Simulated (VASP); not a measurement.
# MoS2 (P6_3/mmc) in VASP: further runs

MoS2 is run at these levels: PBEsol; tasks: single point.

Program: VASP 6.6.1. These are calculated values, not measurements. Logs are shortened: lines on timing, memory, paths and dates and some standing lists are left out, and cuts for length are marked.

**Experimental background.**

“Multiwavelength excitation Raman Scattering Analysis of bulk and 2 dimensional MoS2: Vibrational properties of atomically thin MoS2 layers”, 2015, arxiv:1506.03228 reports, for a bulk crystal of MoS2 at 300 K: band gap 1.3 eV (indirect).

The runs below are set against these values where they give the same quantity.

### Step 1. The cell of the first run

It takes space group P6_3/mmc (No. 194, hexagonal). Conventional cell: a = 3.141 Å, b = 3.141 Å, c = 12.581 Å, α = 90.00°, β = 90.00°, γ = 120.00°. Within 3.2 Å of Mo (site symmetry -6m2) lie 6 S at 2.39 Å and 6 Mo at 3.14 Å. S (site symmetry 3m) has 3 Mo at 2.39 Å and 7 S at 3.12 to 3.14 Å within 3.2 Å.

### Step 2. Single point, PBEsol

INCAR reads:

```
PREC = Accurate ; ENCUT = 500
EDIFF = 1E-6 ; ISMEAR = 0
SIGMA = 0.02 ; LREAL = F
LASPH = T ; NELM = 120
ALGO = Normal ; ISIF = 2
LWAVE = F ; LCHARG = T
GGA = PS ; LELF = T
LVHAR = T ; NBANDS = 35
GGA_COMPAT = F
```

KPOINTS reads:

```
Automatic mesh
0
Gamma
  12 12 2
```

POSCAR reads:

```
MoS2
1.0
    3.1414007804      0.0000000000      0.0000000000
   -1.5707003902      2.7205328793      0.0000000000
    0.0000000000      0.0000000000     12.5813794684
Mo S
2 4
Direct
    0.3333333333      0.6666666667      0.2500000000
    0.6666666667      0.3333333333      0.7500000000
    0.3333333333      0.6666666667      0.6260815371
    0.6666666667      0.3333333333      0.1260815371
    0.3333333333      0.6666666667      0.8739184629
    0.6666666667      0.3333333333      0.3739184629
```

Potentials or basis: VASP PAW PBE potentials, release 64 (Mo_sv, S).

Launch:

```bash
> cat potpaw_PBE.64/Mo_sv/POTCAR potpaw_PBE.64/S/POTCAR > POTCAR
> mpirun -np 1 vasp_std > vasp.out
```

OUTCAR:

```text
PREC = Accurate
   ENCUT = 500
   EDIFF = 1E-6
   ISMEAR = 0
   LREAL = F
   LASPH = T
   NELM = 120
   ISIF = 2
   GGA = PS

 ion  position               nearest neighbor table
   1  0.333  0.667  0.250-   4 2.39   6 2.39   4 2.39   6 2.39   4 2.39   6 2.39
   2  0.667  0.333  0.750-   3 2.39   5 2.39   3 2.39   5 2.39   3 2.39   5 2.39
   3  0.333  0.667  0.626-   2 2.39   2 2.39   2 2.39
   4  0.667  0.333  0.126-   1 2.39   1 2.39   1 2.39
   5  0.333  0.667  0.874-   2 2.39   2 2.39   2 2.39
   6  0.667  0.333  0.374-   1 2.39   1 2.39   1 2.39

  LATTYP: Found a hexagonal cell.
 ALAT       =     3.1414007804
 C/A-ratio  =     4.0050220739

  Lattice vectors:

 A1 = (   3.1414007804,   0.0000000000,   0.0000000000)
 A2 = (  -1.5707003902,   2.7205328793,   0.0000000000)
 A3 = (   0.0000000000,   0.0000000000,  12.5813794684)

Analysis of symmetry for initial positions (statically):
=====================================================================
 Subroutine PRICEL returns:
 Original cell was already a primitive cell.

 Routine SETGRP: Setting up the symmetry group for a
 hexagonal supercell.

 Subroutine GETGRP returns: Found 24 space group operations
 (whereof 12 operations were pure point group operations)
 out of a pool of 24 trial point group operations.

The static configuration has the point symmetry D_3d.
 The point group associated with its full space group is D_6h.

Analysis of symmetry for dynamics (positions and initial velocities):
=====================================================================
 Subroutine PRICEL returns:
 Original cell was already a primitive cell.

 Routine SETGRP: Setting up the symmetry group for a
 hexagonal supercell.

 Subroutine GETGRP returns: Found 24 space group operations
 (whereof 12 operations were pure point group operations)
 out of a pool of 24 trial point group operations.

The dynamic configuration has the point symmetry D_3d.
 The point group associated with its full space group is D_6h.

 Subroutine INISYM returns: Found 24 space group operations
 (whereof 12 operations are pure point group operations),
 and found     1 'primitive' translations

----------------------------------------------------------------------------------------

                                     Primitive cell

  volume of cell :     107.5240

  direct lattice vectors                    reciprocal lattice vectors
     3.141400780  0.000000000  0.000000000     0.318329328  0.183787523  0.000000000
[... 92 lines left out ...]
   ENCUT  =  500.0 eV  36.75 Ry    6.06 a.u.   5.73  5.73 22.94*2*pi/ulx,y,z
   NELM   =    120;   NELMIN=  2; NELMDL= -5     # of ELM steps
   EDIFF  = 0.1E-05   stopping-criterion for ELM
   LREAL  =      F    real-space projection
[... 7 lines left out ...]
   TEBEG  =    0.0;   TEEND  =   0.0 temperature during run
   PSTRESS=    0.0 pullay stress
   NELECT =      52.0000    total number of electrons
   NUPDOWN=      -1.0000    fix difference up-down
   EMIN   =  10.00;   EMAX   =-10.00  energy-range for DOS
   EFERMI =   0.00;   METHOD = LEGACY
   ISMEAR =     0;   SIGMA  =   0.02  broadening in eV -4-tet -1-fermi 0-gaus
   EFERMI_NEDOS =   21; number of points for ismear=-14 and -15
   IALGO  =     38    algorithm
   IMIX   =      4    mixing-type and parameters
     AMIX     =   0.40;   BMIX     =  1.00
     AMIX_MAG =   1.60;   BMIX_MAG =  1.00
  volume/ion in A,a.u.               =      17.92       120.93
  Fermi-wavevector in a.u.,A,eV,Ry     =   1.285013  2.428322 22.466724  1.651258
  Thomas-Fermi vector in A             =   2.417172
   LORBIT       =      0    0 simple, 1 ext, 2 COOP (PROOUT), +10 PAW based schemes
   GGA     = PS    functional components
   LHFCALC =     F    Hartree Fock is set to
   AEXX    =    0.0000 exact exchange contribution
   IVDW    =     0    specifies the selected vdW correction
   LEPSILON=     F    determine dielectric tensor
   LRPA    =     F    only Hartree local field effects (RPA)
 non-spin polarized calculation
 Gauss-broadening in eV      SIGMA  =   0.02
  energy-cutoff  :      500.00
  volume of cell :      107.52
 maximum number of plane-waves:      2746
 NGX is ok and might be reduce to    24

 number of electron      52.0000003 magnetization

 Free energy of the ion-electron system (eV)
  ---------------------------------------------------
  ext. energy  EPLUGINS =         0.00000000
  ---------------------------------------------------
  free energy    TOTEN  =       -46.90517913 eV

  energy without entropy =      -46.90517913  energy(sigma->0) =      -46.90517913

 E-fermi :   7.5183     XC(G=0): -10.9232

 val. band max:        7.2570244361   @ k =   0.0000   0.0000   0.0000
 cond. band min:       8.2529986183   @ k =   0.1667   0.1667   0.0000
 fundamental gap:      0.9959741822
 Fermi energy:         7.5182963174

 k-point     1 :       0.0000    0.0000    0.0000
  band No.  band energies     occupation
      1     -54.0251      2.00000
      2     -54.0251      2.00000
      3     -28.2365      2.00000
      4     -28.2365      2.00000
      5     -27.9739      2.00000
      6     -27.9739      2.00000
[... 901 lines left out ...]
     34      10.9281      0.00000
     35      14.0744      0.00000

 [... further k-points ...]

------------------------ aborting loop because EDIFF is reached ----------------------------------------

  FORCE on cell =-STRESS in cart. coord.  units (eV):
  Direction    XX          YY          ZZ          XY          YZ          ZX
  --------------------------------------------------------------------------------------
  -------------------------------------------------------------------------------------
  Total       -0.0071138     -0.0071138     -0.0306426     -0.0000000      0.0000000      0.0000000
  in kB       -0.1060006     -0.1060006     -0.4565942     -0.0000000      0.0000000      0.0000000
  external PRESSURE =      -0.2228651 kB  Pullay stress =       0.0000000 kB

 VOLUME and BASIS-vectors are now :
 -----------------------------------------------------------------------------
  energy-cutoff  :      500.00
  volume of cell :      107.52
      direct lattice vectors                 reciprocal lattice vectors
     3.141400780  0.000000000  0.000000000     0.318329328  0.183787523  0.000000000
    -1.570700390  2.720532879  0.000000000     0.000000000  0.367575047  0.000000000
     0.000000000  0.000000000 12.581379468     0.000000000  0.000000000  0.079482540

 POSITION                                       TOTAL-FORCE (eV/Angst)
 -----------------------------------------------------------------------------------
     -0.00000      1.81369      3.14534         0.000000      0.000000      0.000000
      1.57070      0.90684      9.43603        -0.000000     -0.000000      0.000000
     -0.00000      1.81369      7.87697        -0.000000      0.000000     -0.000883
      1.57070      0.90684      1.58628         0.000000      0.000000     -0.000883
     -0.00000      1.81369     10.99510        -0.000000      0.000000      0.000883
      1.57070      0.90684      4.70441         0.000000      0.000000      0.000883
 -----------------------------------------------------------------------------------
    total drift:                               -0.000000      0.000000     -0.000000

  FREE ENERGIE OF THE ION-ELECTRON SYSTEM (eV)
  ---------------------------------------------------
  free  energy   TOTEN  =       -46.9051791287 eV

  energy  without entropy=      -46.9051791287  energy(sigma->0) =      -46.90517913
```

OSZICAR:

```text
N       E                     dE             d eps       ncg     rms          rms(c)
DAV:   1     0.427342863331E+03    0.42734E+03   -0.28833E+04  2956   0.137E+03
DAV:   2    -0.278329549414E+02   -0.45518E+03   -0.43980E+03  3209   0.360E+02
DAV:   3    -0.493727886097E+02   -0.21540E+02   -0.21168E+02  3207   0.718E+01
DAV:   4    -0.497873457735E+02   -0.41456E+00   -0.41378E+00  3144   0.102E+01
DAV:   5    -0.497952734046E+02   -0.79276E-02   -0.79265E-02  3189   0.141E+00    0.367E+01
DAV:   6    -0.476196377217E+02    0.21756E+01   -0.11415E+01  2896   0.217E+01    0.124E+01
DAV:   7    -0.472763989303E+02    0.34324E+00   -0.52174E+00  2864   0.138E+01    0.834E+00
DAV:   8    -0.469057255693E+02    0.37067E+00   -0.85240E-01  2898   0.620E+00    0.298E+00
DAV:   9    -0.469133512732E+02   -0.76257E-02   -0.10406E-01  3095   0.158E+00    0.133E+00
DAV:  10    -0.469053125460E+02    0.80387E-02   -0.33838E-02  2921   0.124E+00    0.385E-01
DAV:  11    -0.469053280924E+02   -0.15546E-04   -0.18014E-03  2942   0.234E-01    0.188E-01
DAV:  12    -0.469051819768E+02    0.14612E-03   -0.33524E-04  2930   0.103E-01    0.105E-01
DAV:  13    -0.469051766842E+02    0.52926E-05   -0.14704E-04  3056   0.588E-02    0.751E-03
DAV:  14    -0.469051787163E+02   -0.20321E-05   -0.10212E-05  2573   0.168E-02    0.187E-02
DAV:  15    -0.469051791287E+02   -0.41245E-06   -0.23776E-06  2438   0.844E-03
   1 F= -.46905179E+02 E0= -.46905179E+02  d E =-.300232E-78
```

It took 3.2 min on 1 thread of Intel Xeon (Emerald Rapids), shared host; peak memory 0.28 GiB.

Results:

* Free energy: -46.9052 eV
* Pressure: 0.0 GPa
* Band gap on the k mesh: 1.00 eV (least direct gap 1.75 eV)

Caveat: the PAW data sets were made with another functional, which shifts forces and pressure a little; this functional lacks dispersion, which binds layers or chains, so the pressure and a relaxed spacing across them are unreliable.

### Step 3. Single point, PBEsol

INCAR reads:

```
SYSTEM = MoS2
PREC = Accurate
ENCUT = 500
EDIFF = 1E-6
ISMEAR = 0
SIGMA = 0.02
LREAL = .FALSE.
LASPH = .TRUE.
NELM = 120
ALGO = Normal
ISIF = 2
LWAVE = .FALSE.
LCHARG = .TRUE.
GGA = PS
LELF = .TRUE.
LVHAR = .TRUE.
NBANDS = 35
GGA_COMPAT = .FALSE.
```

KPOINTS reads:

```
Automatic mesh
0
G
  12 12 2
  0 0 0
```

POSCAR is that of step 2.

Potentials or basis: VASP PAW PBE potentials, release 64 (Mo_sv, S).

Launch:

```bash
> cat potpaw_PBE.64/Mo_sv/POTCAR potpaw_PBE.64/S/POTCAR > POTCAR
> mpirun -np 1 vasp_std > vasp.out
```

Wall time 2.4 min (1 thread of Intel Xeon (Emerald Rapids), shared host); peak memory 0.28 GiB.

The run converged. Its results:

- Free energy: -46.9052 eV
- Pressure: 0.0 GPa
- Band gap on the k mesh: 1.00 eV (least direct gap 1.75 eV)

Levels at points of the mesh, in eV from the valence-band top:
```
           k point  band 23  band 24  band 25  band 26  band 27  band 28  band 29  band 30
(0.00, 0.00, 0.00)    -2.03    -1.31    -1.12     0.00     2.29     2.29     2.31     2.31
(0.50, 0.00, 0.00)    -1.55    -1.40    -1.31    -1.23     1.81     1.84     2.19     2.45
(0.00, 0.00, 0.50)    -2.05    -2.05    -0.29    -0.29     2.30     2.30     2.30     2.30
(0.50, 0.00, 0.50)    -1.48    -1.48    -1.27    -1.27     1.82     1.82     2.33     2.33
```

Caveat: the PAW data sets were made with another functional, which shifts forces and pressure a little; this functional lacks dispersion, which binds layers or chains, so the pressure and a relaxed spacing across them are unreliable.

### Step 4. Against experiment

Step 2. Against the measured gap of MoS2, 1.3 eV (indirect; 300 K; “Multiwavelength excitation Raman Scattering Analysis of bulk and 2 dimensional MoS2: Vibrational properties of atomically thin MoS2 layers”, 2015, arxiv:1506.03228), the calculated 1.00 eV is off by -0.30 eV. Spin-orbit coupling on Mo is left out. The value is that of PBEsol on a finite k mesh, which can miss the band edges, without temperature or zero-point motion. Semilocal functionals fall short of measured gaps as a rule.

Step 3. A measured gap of MoS2 is 1.3 eV (indirect; 300 K; “Multiwavelength excitation Raman Scattering Analysis of bulk and 2 dimensional MoS2: Vibrational properties of atomically thin MoS2 layers”, 2015, arxiv:1506.03228); the calculated 1.00 eV misses it by -0.30 eV. Spin-orbit coupling on Mo is left out. The value is that of PBEsol on a finite k mesh, which can miss the band edges, without temperature or zero-point motion. Semilocal functionals fall short of measured gaps as a rule.
